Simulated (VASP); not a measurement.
A run of VASP 6.6.1 is set up as follows.

Contents of INCAR:

```
PREC     = Accurate       # precision mode
ENCUT    = 520            # plane-wave cutoff, eV
EDIFF    = 1E-6           # SCF threshold, eV
ISMEAR   = 1              # smearing method
SIGMA    = 0.1            # smearing width, eV
LREAL    = F              # projectors in reciprocal space
LASPH    = T              # aspherical terms in the spheres
NELM     = 120            # most SCF steps
ALGO     = Normal         # electronic algorithm
ISIF     = 2              # what is computed and relaxed
LWAVE    = F              # write WAVECAR
LCHARG   = F              # write CHGCAR
LDIPOL   = T            
IDIPOL   = 3            
DIPOL    = 0.5 0.5 0.500
GGA      = CA             # functional
NBANDS   = 128            # bands
GGA_COMPAT= F            
NELMDL   = -8
```

KPOINTS

```
regular mesh
0
Gamma
  9 9 1
```

The input POSCAR:

```
Cu19Mo
1.0
    4.9751123813      0.0000000000      0.0000000000
   -2.4875561906      4.3085737089      0.0000000000
    0.0000000000      0.0000000000     20.1243621033
Cu Mo
19 1
Direct
    0.0000000000      0.0000000000      0.2983908503
    0.9993261204      0.4996630602      0.2987106486
    0.5003369398      1.0006738796      0.2987106486
    0.5003369398      0.4996630602      0.2987106486
    0.3331623174      0.1665811587      0.3986195437
    0.3333333333      0.6666666667      0.3988944285
    0.8334188413      0.1665811587      0.3986195437
    0.8334188413      0.6668376826      0.3986195437
    0.6666666667      0.3333333333      0.4991423632
    0.6677251507      0.8338625753      0.4992161145
    0.1661374247      0.3322748493      0.4992161145
    0.1661374247      0.8338625753      0.4992161145
    1.0007945562      0.5003972781      0.6001204553
    1.0000000000      1.0000000000      0.6006201324
    0.4996027219      0.5003972781      0.6001204553
    0.4996027219      0.9992054438      0.6001204553
    0.3352315748      0.1676157874      0.7020893314
    0.8323842126      0.6647684252      0.7020893314
    0.8323842126      0.1676157874      0.7020893314
    0.3333333333      0.6666666667      0.7066643587
```

Potentials or basis: VASP PAW LDA potentials, release 64 (Cu, Mo_sv).

Launch:

```bash
$ cat potpaw_LDA.64/Cu/POTCAR potpaw_LDA.64/Mo_sv/POTCAR > POTCAR
$ mpirun -np 1 vasp_std > vasp.out
```

(1) What does it give for the band gap on the k mesh?

(2) What does it give for the largest force?

Answers

(1) zero (an odd number of electrons rules out a gap without spin polarisation).

(2) 0.057 eV/Å.

The LDA single point behind this (20 atoms in its input) took 41 min (wall time) on one MPI rank of Intel Xeon Platinum 8488C (Sapphire Rapids). The host was shared with other jobs.
